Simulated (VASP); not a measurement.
Co2HgSe2: relaxation of cell and atoms with PBE

Crystal: Co2HgSe2.

```xyz
5
Lattice="0.0000 3.7441 0.0000 3.7441 0.0000 0.0000 1.8720 1.8720 -6.5668" Properties=species:S:1:pos:R:3 pbc="T T T"
Hg    0.0000    0.0000    0.0000
Se    1.8720    1.8720   -1.9215
Se    3.7441    3.7441   -4.6454
Co    1.8720    3.7441   -3.2834
Co    3.7441    1.8720   -3.2834
```

* Program: VASP 6.6.1
* Task: relaxation of cell and atoms
* Functional: PBE
* Potentials or basis: VASP PAW PBE potentials, release 64 (Hg, Se, Co)
* Cutoff: 600 eV
* k mesh: 5 × 5 × 5
* Occupations: fermi-dirac, width 0.0167 eV
* Spin: no spin polarisation
* Dipole correction: no
* Further INCAR settings: ALGO = Normal; EDIFF = 1e-06; IBRION = 2; EDIFFG = -0.01; NSW = 60; ISIF = 3

* Relaxed volume: 22.87 Å³/atom
* Relaxed cell: a = 3.636 Å, b = 3.636 Å, c = 9.020 Å, α = 78.37°, β = 78.37°, γ = 90.00°
* Space group after relaxing (to 0.1 Å): I4/mmm (No. 139)
* Energy gained by relaxing: 97.4 meV/atom
* Ionic steps: 17
* Pressure after relaxing: 0.1 GPa
* Largest force after relaxing: 0.006 eV/Å
* Band gap on the k mesh: zero (bands 21 and 22 overlap by 1.12 eV)

Forces on the atoms (eV/Å):
```
Hg   0.000  0.000  0.000
Se   0.000  0.000  0.006
Se   0.000  0.000 -0.006
Co   0.000  0.000  0.000
Co   0.000  0.000  0.000
```

Step by step:
| step | energy change (eV) | largest force (eV/Å) | pressure (GPa) | volume (Å³) |
| --- | --- | --- | --- | --- |
| 1 | 0.0000 | 0.1342 | 3.38 | 92.05 |
| 2 | -0.0954 | 0.7520 | -1.40 | 97.30 |
| 3 | -0.0969 | 0.8650 | -2.12 | 98.27 |
| 4 | -0.1806 | 0.8066 | -1.94 | 99.23 |
| 5 | -0.3636 | 0.5289 | -0.89 | 101.81 |
| 6 | -0.3932 | 0.2442 | 3.83 | 105.59 |
| 7 | -0.4436 | 0.0325 | 1.71 | 104.25 |
| 8 | -0.4617 | 0.4722 | -0.59 | 109.52 |
| 9 | -0.4625 | 0.4002 | -0.25 | 108.62 |
| 10 | -0.4800 | 0.1970 | -0.18 | 111.08 |
| 11 | -0.4852 | 0.0158 | -0.03 | 113.42 |
| 12 | -0.4853 | 0.0074 | -0.05 | 113.32 |
| 13 | -0.4860 | 0.0266 | 0.03 | 113.52 |
| 14 | -0.4863 | 0.0747 | 0.33 | 114.02 |
| 15 | -0.4864 | 0.0613 | 0.24 | 113.87 |
| 16 | -0.4868 | 0.0156 | 0.08 | 114.25 |
| 17 | -0.4868 | 0.0060 | 0.06 | 114.33 |

Final structure:
```yaml
crystal:
  lattice:
    - [0.00000, 3.63632, 0.00000]
    - [3.63632, 0.00000, 0.00000]
    - [1.81816, 1.81816, -8.64609]
  atoms:
    - { symbol: Hg, position: [0.00000, 0.00000, 0.00000] }
    - { symbol: Se, position: [0.33266, 0.33266, 0.33469] }
    - { symbol: Se, position: [0.66734, 0.66734, 0.66531] }
    - { symbol: Co, position: [0.75000, 0.25000, 0.50000] }
    - { symbol: Co, position: [0.25000, 0.75000, 0.50000] }
```

Levels at points of the mesh, in eV from the Fermi level:
| k point | band 18 | band 19 | band 20 | band 21 | band 22 | band 23 |
| --- | --- | --- | --- | --- | --- | --- |
| (0.00, 0.00, 0.00) | -0.67 | -0.49 | -0.49 | -0.42 | 0.00 | 1.57 |

It took 10 min on 1 thread of Intel(R) Xeon(R) 6975P-C (Granite Rapids), with other jobs on the host, peak memory 0.26 GiB.

Caveat: the volume moved by over 15 % at a fixed basis, so the end points are rough; spin-orbit coupling is left out, which moves the levels of the heavy elements; the run has no spin polarisation. Spin polarisation is off, so any magnetic state and its effect on volume and gap are missing.
